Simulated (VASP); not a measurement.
# Ga2O3 (R-3c) in VASP: single point with PBE

Aim: the single point of Ga2O3 with PBE.

Everything below comes from runs of VASP 6.6.1. Logs are shortened: lines on timing, memory, paths and dates and some standing lists are left out, and cuts for length are marked.

## (1) The cell of the first run

The structure is trigonal, space group R-3c (No. 167). Conventional cell: a = 5.058 Å, b = 5.058 Å, c = 13.624 Å, α = 90.00°, β = 90.00°, γ = 120.00°. Ga (site symmetry 3) has 6 O at 1.95 to 2.10 Å within 2.6 Å. Within 2.9 Å of O (site symmetry 2) lie 4 Ga at 1.95 to 2.10 Å and 8 O at 2.66 to 2.88 Å.

## (2) Single point, PBE

INCAR

```
SYSTEM = Ga2O3
PREC = Accurate
ENCUT = 600
EDIFF = 1E-6
ISMEAR = -1
SIGMA = 0.01
LREAL = .FALSE.
LASPH = .TRUE.
NELM = 120
ALGO = Normal
ISIF = 2
LWAVE = .FALSE.
LCHARG = .FALSE.
GGA = PE
ISYM = 0
NBANDS = 55
GGA_COMPAT = .FALSE.
```

KPOINTS

```
Automatic mesh
0
Gamma
  1 2 2
  0.25 0.25 0.25
```

POSCAR

```
Ga2O3
1.0
    2.5289754500      1.4601046700      4.5413080100
   -2.5289754450      1.4601046700      4.5413080050
    0.0000000000     -2.9202092900      4.5413080200
Ga O
4 6
Direct
    0.8558413500      0.8558413500      0.8558413500
    0.6441586500      0.6441586500      0.6441586500
    0.1441586500      0.1441586500      0.1441586500
    0.3558413500      0.3558413500      0.3558413500
    0.7500000000      0.4469003100      0.0530996900
    0.4469003100      0.0530996900      0.7500000000
    0.0530996900      0.7500000000      0.4469003100
    0.2500000000      0.5530996900      0.9469003100
    0.9469003100      0.2500000000      0.5530996900
    0.5530996900      0.9469003100      0.2500000000
```

Potentials or basis: VASP PAW PBE potentials, release 64 (Ga_d, O).

Launch:

```sh
cat potpaw_PBE.64/Ga_d/POTCAR potpaw_PBE.64/O/POTCAR > POTCAR
mpirun -np 1 vasp_std > vasp.out
```

OUTCAR:

```text
SYSTEM = Ga2O3
   PREC = Accurate
   ENCUT = 600
   EDIFF = 1E-6
   ISMEAR = -1
   LREAL = .FALSE.
   LASPH = .TRUE.
   NELM = 120
   ISIF = 2
   GGA = PE
   ISYM = 0

 ion  position               nearest neighbor table
   1  0.856  0.856  0.856-  10 1.95   9 1.95   8 1.95   7 2.10   5 2.10   6 2.10   2 2.88
   2  0.644  0.644  0.644-  10 1.95   9 1.95   8 1.95   5 2.10   6 2.10   7 2.10   1 2.88
   3  0.144  0.144  0.144-   6 1.95   7 1.95   5 1.95   9 2.10   8 2.10  10 2.10   4 2.88
   4  0.356  0.356  0.356-   6 1.95   7 1.95   5 1.95   8 2.10  10 2.10   9 2.10   3 2.88
   5  0.750  0.447  0.053-   4 1.95   3 1.95   2 2.10   1 2.10
   6  0.447  0.053  0.750-   3 1.95   4 1.95   2 2.10   1 2.10
   7  0.053  0.750  0.447-   3 1.95   4 1.95   1 2.10   2 2.10
   8  0.250  0.553  0.947-   2 1.95   1 1.95   4 2.10   3 2.10
   9  0.947  0.250  0.553-   1 1.95   2 1.95   3 2.10   4 2.10
  10  0.553  0.947  0.250-   1 1.95   2 1.95   4 2.10   3 2.10

IMPORTANT INFORMATION: All symmetrisations will be switched off!
NOSYMM: (Re-)initialisation of all symmetry stuff for point group C_1.

----------------------------------------------------------------------------------------

                                     Primitive cell

  volume of cell :     100.6146

  direct lattice vectors                    reciprocal lattice vectors
     2.528975450  1.460104670  4.541308010     0.197708523  0.114147069  0.073400291
    -2.528975445  1.460104670  4.541308005    -0.197708523  0.114147069  0.073400291
     0.000000000 -2.920209290  4.541308020    -0.000000000 -0.228294138  0.073400293

  length of vectors
     5.399175948  5.399175941  5.399175940     0.239803703  0.239803704  0.239803704

  position of ions in fractional coordinates (direct lattice)
     0.855841350  0.855841350  0.855841350
     0.644158650  0.644158650  0.644158650
     0.144158650  0.144158650  0.144158650
     0.355841350  0.355841350  0.355841350
     0.750000000  0.446900310  0.053099690
     0.446900310  0.053099690  0.750000000
     0.053099690  0.750000000  0.446900310
     0.250000000  0.553099690  0.946900310
     0.946900310  0.250000000  0.553099690
     0.553099690  0.946900310  0.250000000

  ion indices of the primitive-cell ions
   primitive index   ion index
                 1           1
                 2           2
                 3           3
                 4           4
                 5           5
                 6           6
                 7           7
                 8           8
                 9           9
                10          10

----------------------------------------------------------------------------------------

 KPOINTS: Automatic mesh

Automatic generation of k-mesh.
 Grid dimensions read from file:
 generate k-points for:    1    2    2

 Generating k-lattice:

  Cartesian coordinates                     Fractional coordinates (reciprocal lattice)
     0.197708523  0.114147069  0.073400291     1.000000000  0.000000000  0.000000000
    -0.098854261  0.057073535  0.036700146     0.000000000  0.500000000  0.000000000
    -0.000000000 -0.114147069  0.036700146     0.000000000  0.000000000  0.500000000

  Length of vectors
     0.239803703  0.119901852  0.119901852

  Shift w.r.t. Gamma in fractional coordinates (k-lattice)
     0.250000000  0.250000000  0.250000000

 -----------------------------------------------------------------------------
|                                                                             |
|           W    W    AA    RRRRR   N    N  II  N    N   GGGG   !!!           |
|           W    W   A  A   R    R  NN   N  II  NN   N  G    G  !!!           |
|           W    W  A    A  R    R  N N  N  II  N N  N  G       !!!           |
|           W WW W  AAAAAA  RRRRR   N  N N  II  N  N N  G  GGG   !            |
|           WW  WW  A    A  R   R   N   NN  II  N   NN  G    G                |
|           W    W  A    A  R    R  N    N  II  N    N   GGGG   !!!           |
|                                                                             |
|     Your reciprocal lattice and k-lattice belong to different lattice       |
|     classes:                                                                |
|                                                                             |
|        The reciprocal lattice is rhombohedral (trigonal),                   |
|        whereas your k-lattice is base-centered monoclinic.                  |
|                                                                             |
|     Results are often still useful ...                                      |
|                                                                             |
 -----------------------------------------------------------------------------

 WARNING: IBZKPT: internal override: KBLOWUP is changed to .FALSE.
      ... skipping the blow-up phase ...

 Subroutine IBZKPT returns following result:
 ===========================================

 Found      4 irreducible k-points:

 Following reciprocal coordinates:
            Coordinates               Weight
  0.250000  0.125000  0.125000      1.000000
  0.250000 -0.375000  0.125000      1.000000
  0.250000  0.125000 -0.375000      1.000000
  0.250000 -0.375000 -0.375000      1.000000
   k-points           NKPTS =      4   k-points in BZ     NKDIM =      4   number of bands    NBANDS=     55
   number of dos      NEDOS =    301   number of ions     NIONS =     10
   total plane-waves  NPLWV = 110592
   dimension x,y,z NGX =    48 NGY =   48 NGZ =   48
   dimension x,y,z NGXF=    96 NGYF=   96 NGZF=   96
   ions per type =               4   6
   NGX,Y,Z   is equivalent  to a cutoff of  14.78, 14.78, 14.78 a.u.
   NGXF,Y,Z  is equivalent  to a cutoff of  29.56, 29.56, 29.56 a.u.
 SYSTEM =  Ga2O3
   PREC   = accura    normal or accurate (medium, high low for compatibility)
   ISTART =      0    job   : 0-new  1-cont  2-samecut
   ICHARG =      2    charge: 1-file 2-atom 10-const
   ISPIN  =      1    spin polarized calculation?
   LNONCOLLINEAR =      F non collinear calculations
   LSORBIT =      F    spin-orbit coupling
   LASPH  =      T    aspherical Exc in radial PAW
   ENCUT  =  600.0 eV  44.10 Ry    6.64 a.u.  10.78 10.78 10.78*2*pi/ulx,y,z
   NELM   =    120;   NELMIN=  2; NELMDL= -5     # of ELM steps
   EDIFF  = 0.1E-05   stopping-criterion for ELM
   LREAL  =      F    real-space projection
   EDIFFG = 0.1E-04   stopping-criterion for IOM
   NSW    =      0    number of steps for IOM
   IBRION =     -1    ionic relax: 0-MD 1-quasi-New 2-CG
   NFREE  =      0    steps in history (QN), initial steepest desc. (CG)
   ISIF   =      2    stress and relaxation
   ISYM   =      0    0-nonsym 1-usesym 2-fastsym
   POTIM  = 0.5000    time-step for ionic-motion
   TEBEG  =    0.0;   TEEND  =   0.0 temperature during run
   PSTRESS=    0.0 pullay stress
   NELECT =      88.0000    total number of electrons
   NUPDOWN=      -1.0000    fix difference up-down
   EMIN   =  10.00;   EMAX   =-10.00  energy-range for DOS
   EFERMI =   0.00;   METHOD = LEGACY
   ISMEAR =    -1;   SIGMA  =   0.01  broadening in eV -4-tet -1-fermi 0-gaus
   EFERMI_NEDOS =   21; number of points for ismear=-14 and -15
   IALGO  =     38    algorithm
   IMIX   =      4    mixing-type and parameters
     AMIX     =   0.40;   BMIX     =  1.00
     AMIX_MAG =   1.60;   BMIX_MAG =  1.00
  volume/ion in A,a.u.               =      10.06        67.90
  Fermi-wavevector in a.u.,A,eV,Ry     =   1.565605  2.958564 33.349486  2.451118
  Thomas-Fermi vector in A             =   2.668056
   LORBIT       =      0    0 simple, 1 ext, 2 COOP (PROOUT), +10 PAW based schemes
   GGA     = PE    functional components
   LHFCALC =     F    Hartree Fock is set to
   AEXX    =    0.0000 exact exchange contribution
   IVDW    =     0    specifies the selected vdW correction
   LEPSILON=     F    determine dielectric tensor
   LRPA    =     F    only Hartree local field effects (RPA)
 non-spin polarized calculation
  energy-cutoff  :      600.00
  volume of cell :      100.61
 maximum number of plane-waves:      3358
 NGX is ok and might be reduce to    48

 number of electron      88.0000001 magnetization

 Free energy of the ion-electron system (eV)
  ---------------------------------------------------
  ext. energy  EPLUGINS =         0.00000000
  ---------------------------------------------------
  free energy    TOTEN  =       -59.36231929 eV

  energy without entropy =      -59.36231929  energy(sigma->0) =      -59.36231929

 E-fermi :   4.2879     XC(G=0): -11.9602

 val. band max:        4.0131876159   @ k =   0.2500   0.1250   0.1250
 cond. band min:       7.5933576919   @ k =   0.2500   0.1250   0.1250
 fundamental gap:      3.5801700760
 Fermi energy:         4.2878714754

 k-point     1 :       0.2500    0.1250    0.1250
  band No.  band energies     occupation
      1     -14.4155      2.00000
      2     -12.8868      2.00000
      3     -12.7265      2.00000
      4     -12.7142      2.00000
      5     -12.7140      2.00000
      6     -12.6738      2.00000
[... 47 lines left out ...]
     54      15.5280      0.00000
     55      16.0575      0.00000

 k-point     2 :       0.2500   -0.3750    0.1250
  band No.  band energies     occupation
      1     -13.6069      2.00000
      2     -13.5626      2.00000
      3     -12.8721      2.00000
      4     -12.8461      2.00000
      5     -12.7327      2.00000
      6     -12.6415      2.00000
[... 47 lines left out ...]
     54      15.6601      0.00000
     55      16.1203      0.00000

 k-point     3 :       0.2500    0.1250   -0.3750
  band No.  band energies     occupation
      1     -13.6069      2.00000
      2     -13.5626      2.00000
      3     -12.8721      2.00000
      4     -12.8461      2.00000
      5     -12.7327      2.00000
      6     -12.6415      2.00000
[... 47 lines left out ...]
     54      15.6601      0.00000
     55      16.1203      0.00000

 k-point     4 :       0.2500   -0.3750   -0.3750
  band No.  band energies     occupation
      1     -13.6017      2.00000
      2     -13.4378      2.00000
      3     -13.0238      2.00000
      4     -12.7988      2.00000
      5     -12.7567      2.00000
      6     -12.6620      2.00000
[... 47 lines left out ...]
     54      15.7353      0.00000
     55      16.4079      0.00000

------------------------ aborting loop because EDIFF is reached ----------------------------------------

  FORCE on cell =-STRESS in cart. coord.  units (eV):
  Direction    XX          YY          ZZ          XY          YZ          ZX
  --------------------------------------------------------------------------------------
  -------------------------------------------------------------------------------------
  Total        0.3548015      0.4236776      0.2171780     -0.0599840     -0.0517266     -0.0894247
  in kB        5.6498272      6.7466042      3.4583240     -0.9551794     -0.8236905     -1.4239905
  external PRESSURE =       5.2849185 kB  Pullay stress =       0.0000000 kB

 VOLUME and BASIS-vectors are now :
 -----------------------------------------------------------------------------
  energy-cutoff  :      600.00
  volume of cell :      100.61
      direct lattice vectors                 reciprocal lattice vectors
     2.528975450  1.460104670  4.541308010     0.197708523  0.114147069  0.073400291
    -2.528975445  1.460104670  4.541308005    -0.197708523  0.114147069  0.073400291
     0.000000000 -2.920209290  4.541308020    -0.000000000 -0.228294138  0.073400293

 POSITION                                       TOTAL-FORCE (eV/Angst)
 -----------------------------------------------------------------------------------
      0.00000      0.00000     11.65992        -0.001005      0.001699      0.009191
      0.00000      0.00000      8.77597        -0.001021      0.001720     -0.009113
      0.00000      0.00000      1.96401         0.000966     -0.001631     -0.009221
      0.00000      0.00000      4.84796         0.000999     -0.001673      0.009167
      0.76653      1.59254      5.67664        -0.005522      0.009430     -0.000014
      0.99591     -1.46010      5.67664        -0.006987     -0.003539     -0.003186
     -1.76244     -0.13243      5.67664         0.006621      0.004169      0.003217
     -0.76653     -1.59254      7.94729         0.005490     -0.009541      0.000009
      1.76244      0.13243      7.94729        -0.006563     -0.004263     -0.003194
     -0.99591      1.46010      7.94729         0.007021      0.003628      0.003144
 -----------------------------------------------------------------------------------
    total drift:                               -0.000082     -0.000031      0.000159

  FREE ENERGIE OF THE ION-ELECTRON SYSTEM (eV)
  ---------------------------------------------------
  free  energy   TOTEN  =       -59.3623192900 eV

  energy  without entropy=      -59.3623192900  energy(sigma->0) =      -59.36231929
```

Run time: 98 s. Hardware: 1 thread of Intel Xeon (Emerald Rapids), shared host; peak memory 0.31 GiB.

Results:

```yaml
Free_energy: -59.3623 eV
Pressure: 0.5 GPa
Largest_force: 0.011 eV/Å
Band_gap_on_the_k_mesh: 3.58 eV
```

Forces in eV/Å, atoms in the order of the input:
```
Ga  -0.001  0.002  0.009
Ga  -0.001  0.002 -0.009
Ga   0.001 -0.002 -0.009
Ga   0.001 -0.002  0.009
O   -0.006  0.009  0.000
O   -0.007 -0.004 -0.003
O    0.007  0.004  0.003
O    0.005 -0.010  0.000
O   -0.007 -0.004 -0.003
O    0.007  0.004  0.003
```

Caveat: the k points lie up to 0.58 Å⁻¹ apart; a shifted mesh leaves out Γ, where band edges can lie. A k mesh can miss the band edges.
